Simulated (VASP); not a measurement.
# YN (Fm-3m) in VASP: further runs, part 2 of 2

VASP 6.6.1. Earlier steps stand in the parts before.

### Step 3. Single point, PBEsol

This run uses another cell than the first one, of 14.79 Å³/atom.

File INCAR:

```
PREC = Accurate ; ENCUT = 600
EDIFF = 1E-6 ; ISMEAR = -1
SIGMA = 0.05 ; LREAL = F
LASPH = T ; NELM = 120
ALGO = Normal ; ISIF = 2
LWAVE = F ; LCHARG = F
GGA = PS ; NBANDS = 15
GGA_COMPAT = F
```

File KPOINTS:

```
Automatic mesh
0
Gamma
  9 9 9
```

File POSCAR:

```
YN
1.0
    0.0000000000      2.4546494773      2.4546494773
    2.4546494773      0.0000000000      2.4546494773
    2.4546494773      2.4546494773      0.0000000000
Y N
1 1
Direct
    0.0000000000      0.0000000000      0.0000000000
    0.5000000000      0.5000000000      0.5000000000
```

Potentials or basis: VASP PAW PBE potentials, release 64 (Y_sv, N).

Started as:

```console
> cat potpaw_PBE.64/Y_sv/POTCAR potpaw_PBE.64/N/POTCAR > POTCAR
> mpirun -np 1 vasp_std > vasp.out
```

OUTCAR:

```text
PREC = Accurate
   ENCUT = 600
   EDIFF = 1E-6
   ISMEAR = -1
   LREAL = F
   LASPH = T
   NELM = 120
   ISIF = 2
   GGA = PS

 ion  position               nearest neighbor table
   1  0.000  0.000  0.000-   2 2.45   2 2.45   2 2.45   2 2.45   2 2.45   2 2.45
   2  0.500  0.500  0.500-   1 2.45   1 2.45   1 2.45   1 2.45   1 2.45   1 2.45

  LATTYP: Found a face centered cubic cell.
 ALAT       =     4.9092989546

  Lattice vectors:

 A1 = (   0.0000000000,   2.4546494773,   2.4546494773)
 A2 = (   2.4546494773,   0.0000000000,   2.4546494773)
 A3 = (   2.4546494773,   2.4546494773,   0.0000000000)

Analysis of symmetry for initial positions (statically):
=====================================================================
 Subroutine PRICEL returns:
 Original cell was already a primitive cell.

 Routine SETGRP: Setting up the symmetry group for a
 face centered cubic supercell.

 Subroutine GETGRP returns: Found 48 space group operations
 (whereof 48 operations were pure point group operations)
 out of a pool of 48 trial point group operations.

The static configuration has the point symmetry O_h .

Analysis of symmetry for dynamics (positions and initial velocities):
=====================================================================
 Subroutine PRICEL returns:
 Original cell was already a primitive cell.

 Routine SETGRP: Setting up the symmetry group for a
 face centered cubic supercell.

 Subroutine GETGRP returns: Found 48 space group operations
 (whereof 48 operations were pure point group operations)
 out of a pool of 48 trial point group operations.

The dynamic configuration has the point symmetry O_h .

 Subroutine INISYM returns: Found 48 space group operations
 (whereof 48 operations are pure point group operations),
 and found     1 'primitive' translations

----------------------------------------------------------------------------------------

                                     Primitive cell

  volume of cell :      29.5800

  direct lattice vectors                    reciprocal lattice vectors
     0.000000000  2.454649477  2.454649477    -0.203695071  0.203695071  0.203695071
     2.454649477  0.000000000  2.454649477     0.203695071 -0.203695071  0.203695071
     2.454649477  2.454649477  0.000000000     0.203695071  0.203695071 -0.203695071

  length of vectors
     3.471398582  3.471398582  3.471398582     0.352810213  0.352810213  0.352810213

  position of ions in fractional coordinates (direct lattice)
     0.000000000  0.000000000  0.000000000
     0.500000000  0.500000000  0.500000000

  ion indices of the primitive-cell ions
   primitive index   ion index
                 1           1
                 2           2

----------------------------------------------------------------------------------------

 KPOINTS: Automatic mesh

Automatic generation of k-mesh.
 Grid dimensions read from file:
 generate k-points for:    9    9    9

 Generating k-lattice:

  Cartesian coordinates                     Fractional coordinates (reciprocal lattice)
    -0.022632786  0.022632786  0.022632786     0.111111111  0.000000000  0.000000000
     0.022632786 -0.022632786  0.022632786     0.000000000  0.111111111  0.000000000
     0.022632786  0.022632786 -0.022632786     0.000000000  0.000000000  0.111111111

  Length of vectors
     0.039201135  0.039201135  0.039201135

  Shift w.r.t. Gamma in fractional coordinates (k-lattice)
     0.000000000  0.000000000  0.000000000

 Subroutine IBZKPT returns following result:
 ===========================================

 Found     35 irreducible k-points:

 Following reciprocal coordinates:
            Coordinates               Weight
  0.000000  0.000000  0.000000      1.000000
  0.111111  0.000000  0.000000      8.000000
  0.222222  0.000000  0.000000      8.000000
  0.333333  0.000000  0.000000      8.000000
  0.444444  0.000000  0.000000      8.000000
  0.111111  0.111111  0.000000      6.000000
[... 16 lines left out ...]
 -0.333333  0.333333  0.000000     12.000000
  0.444444  0.444444  0.000000      6.000000
 [... further k-points ...]
   k-points           NKPTS =     35   k-points in BZ     NKDIM =     35   number of bands    NBANDS=     15
   number of dos      NEDOS =    301   number of ions     NIONS =      2
   total plane-waves  NPLWV =  21952
   dimension x,y,z NGX =    28 NGY =   28 NGZ =   28
   dimension x,y,z NGXF=    56 NGYF=   56 NGZF=   56
   ions per type =               1   1
   NGX,Y,Z   is equivalent  to a cutoff of  13.41, 13.41, 13.41 a.u.
   NGXF,Y,Z  is equivalent  to a cutoff of  26.82, 26.82, 26.82 a.u.
 SYSTEM =  unknown system
   PREC   = accura    normal or accurate (medium, high low for compatibility)
   ISTART =      0    job   : 0-new  1-cont  2-samecut
   ICHARG =      2    charge: 1-file 2-atom 10-const
   ISPIN  =      1    spin polarized calculation?
   LNONCOLLINEAR =      F non collinear calculations
   LSORBIT =      F    spin-orbit coupling
   LASPH  =      T    aspherical Exc in radial PAW
   ENCUT  =  600.0 eV  44.10 Ry    6.64 a.u.   6.93  6.93  6.93*2*pi/ulx,y,z
   NELM   =    120;   NELMIN=  2; NELMDL= -5     # of ELM steps
   EDIFF  = 0.1E-05   stopping-criterion for ELM
   LREAL  =      F    real-space projection
   EDIFFG = 0.1E-04   stopping-criterion for IOM
   NSW    =      0    number of steps for IOM
   IBRION =     -1    ionic relax: 0-MD 1-quasi-New 2-CG
   NFREE  =      0    steps in history (QN), initial steepest desc. (CG)
   ISIF   =      2    stress and relaxation
   ISYM   =      2    0-nonsym 1-usesym 2-fastsym
   POTIM  = 0.5000    time-step for ionic-motion
   TEBEG  =    0.0;   TEEND  =   0.0 temperature during run
   PSTRESS=    0.0 pullay stress
   NELECT =      16.0000    total number of electrons
   NUPDOWN=      -1.0000    fix difference up-down
   EMIN   =  10.00;   EMAX   =-10.00  energy-range for DOS
   EFERMI =   0.00;   METHOD = LEGACY
   ISMEAR =    -1;   SIGMA  =   0.05  broadening in eV -4-tet -1-fermi 0-gaus
   EFERMI_NEDOS =   21; number of points for ismear=-14 and -15
   IALGO  =     38    algorithm
   IMIX   =      4    mixing-type and parameters
     AMIX     =   0.40;   BMIX     =  1.00
     AMIX_MAG =   1.60;   BMIX_MAG =  1.00
  volume/ion in A,a.u.               =      14.79        99.81
  Fermi-wavevector in a.u.,A,eV,Ry     =   1.333876  2.520659 24.207815  1.779224
  Thomas-Fermi vector in A             =   2.462700
   LORBIT       =      0    0 simple, 1 ext, 2 COOP (PROOUT), +10 PAW based schemes
   GGA     = PS    functional components
   LHFCALC =     F    Hartree Fock is set to
   AEXX    =    0.0000 exact exchange contribution
   IVDW    =     0    specifies the selected vdW correction
   LEPSILON=     F    determine dielectric tensor
   LRPA    =     F    only Hartree local field effects (RPA)
 non-spin polarized calculation
  energy-cutoff  :      600.00
  volume of cell :       29.58
 maximum number of plane-waves:      1002
   NGX = 13   NGY = 13   NGZ = 13

 number of electron      16.0000001 magnetization

 Free energy of the ion-electron system (eV)
  ---------------------------------------------------
  ext. energy  EPLUGINS =         0.00000000
  ---------------------------------------------------
  free energy    TOTEN  =       -19.11593271 eV

  energy without entropy =      -19.11545681  energy(sigma->0) =      -19.11569476

 E-fermi :   4.0088     XC(G=0): -11.3855

 val. band max:        3.9318017953   @ k =   0.0000   0.0000   0.0000
 cond. band min:       4.1226018182   @ k =   0.4444   0.4444   0.0000
 fundamental gap:      0.1908000229
 Fermi energy:         4.0087766781

 k-point     1 :       0.0000    0.0000    0.0000
  band No.  band energies     occupation
      1     -36.8140      2.00000
      2     -16.4920      2.00000
      3     -16.4920      2.00000
      4     -16.4920      2.00000
      5      -8.9022      2.00000
      6       3.9318      1.64679
      7       3.9318      1.64679
      8       3.9318      1.64678
      9       7.0071      0.00000
     10       7.0071      0.00000
     11       7.0071      0.00000
     12       7.8912      0.00000
     13       8.9832      0.00000
     14       8.9832      0.00000
     15      14.5907      0.00000
[... 397 lines left out ...]
 k-point    24 :       0.4444    0.4444    0.0000
  band No.  band energies     occupation
      1     -36.6668      2.00000
      2     -17.3077      2.00000
      3     -16.8014      2.00000
      4     -16.8014      2.00000
      5      -8.4045      2.00000
      6       2.2406      2.00000
      7       3.5140      1.99990
      8       3.5140      1.99990
      9       4.1226      0.18618
     10      10.6467      0.00000
     11      10.9104      0.00000
     12      11.6862      0.00000
     13      11.6862      0.00000
     14      13.9554      0.00000
     15      15.4985      0.00000

 [... further k-points ...]
[... 5 lines left out ...]
  --------------------------------------------------------------------------------------
  -------------------------------------------------------------------------------------
  Total       -0.9948538     -0.9948538     -0.9948538      0.0000000     -0.0000000      0.0000000
  in kB      -53.8854353    -53.8854353    -53.8854353      0.0000000     -0.0000000      0.0000000
  external PRESSURE =     -53.8854353 kB  Pullay stress =       0.0000000 kB

 VOLUME and BASIS-vectors are now :
 -----------------------------------------------------------------------------
  energy-cutoff  :      600.00
  volume of cell :       29.58
      direct lattice vectors                 reciprocal lattice vectors
     0.000000000  2.454649477  2.454649477    -0.203695071  0.203695071  0.203695071
     2.454649477  0.000000000  2.454649477     0.203695071 -0.203695071  0.203695071
     2.454649477  2.454649477  0.000000000     0.203695071  0.203695071 -0.203695071

 POSITION                                       TOTAL-FORCE (eV/Angst)
 -----------------------------------------------------------------------------------
      0.00000      0.00000      0.00000         0.000000      0.000000      0.000000
      2.45465      2.45465      2.45465        -0.000000     -0.000000     -0.000000
 -----------------------------------------------------------------------------------
    total drift:                                0.000000      0.000000      0.000000

  FREE ENERGIE OF THE ION-ELECTRON SYSTEM (eV)
  ---------------------------------------------------
  free  energy   TOTEN  =       -19.1159327066 eV

  energy  without entropy=      -19.1154568146  energy(sigma->0) =      -19.11569476
```

stdout:

```text
POSCAR found type information on POSCAR Y N
 POSCAR found :  2 types and       2 ions
 scaLAPACK will be used
 -----------------------------------------------------------------------------
|                                                                             |
|                                                                             |
|     You enforced a specific xc type in the INCAR file but a different       |
|     I HOPE YOU KNOW WHAT YOU ARE DOING!                                     |
|                                                                             |
 -----------------------------------------------------------------------------

 LDA part: xc-table for (Slater+PW92), standard interpolation
 POSCAR, INCAR and KPOINTS ok, starting setup
 FFT: planning ... GRIDC
 FFT: planning ... GRID_SOFT
 FFT: planning ... GRID
 WAVECAR not read
 entering main loop
```

It took 32 s on 1 thread of Intel Xeon 8259CL, shared host; peak memory 0.18 GiB.

What came out:

- Free energy: -19.1159 eV
- Pressure: -5.4 GPa
- Band gap on the k mesh: 0.19 eV (least direct gap 0.61 eV)

Levels at points of the mesh, in eV from the valence-band top:
```tsv
k point	band 6	band 7	band 8	band 9	band 10	band 11
(0.00, 0.00, 0.00)	0.00	0.00	0.00	3.08	3.08	3.08
```

Caveat: the cell stands under tension; the PAW data sets were made with another functional, which shifts forces and pressure a little; an odd mesh through Γ misses points on the zone boundary, where band edges can lie.
